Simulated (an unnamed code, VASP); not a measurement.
# Yb in VASP and in the unnamed code

```xyz
2
Lattice="0.0000 4.1688 4.1688 4.1688 0.0000 4.1688 4.1688 4.1688 0.0000" Properties=species:S:1:pos:R:3 pbc="T T T"
Yb    1.0422    1.0422    1.0422
Yb    7.2953    7.2953    7.2953
```

Alike in both runs: functional PBEsol; k mesh 7 × 7 × 7; occupations fermi-dirac, width 0.1 eV; no spin polarisation.

The unnamed code relaxed the structure, and its values are those at the end. VASP's run is a single point on that final structure, the one shown.

```csv
,VASP,unnamed code
version,VASP 6.6.1,unnamed code
potentials or method,"VASP PAW PBE potentials, release 64 (Yb)","plane waves (420 eV) with PAW, scalar-relativistic"
plane-wave cutoff (eV),520,420
valence electrons in the cell,48,48
```

```csv
,VASP,unnamed code,unnamed code less VASP
pressure (GPa),-0.6,0.0,+0.59
```

VASP's potentials were made for PBE, not for PBEsol, and the unnamed code warns of the same on its side.

Neither program's run includes spin-orbit coupling.

Run times:

|  | VASP | unnamed code |
| --- | --- | --- |
| wall time | not given | 16 s |
| run on | 1 core | 2 threads |
| processor | Intel Xeon 8259CL | Intel Xeon Platinum 8259CL (Skylake/Cascade Lake) |
| launch command | `mpirun -np 1 vasp_std > vasp.out` | not recorded |

Each time is that of a single run on a shared host, so it is rough. The unnamed code's time covers its whole relaxation, of 5 steps. The unnamed code was a development build.
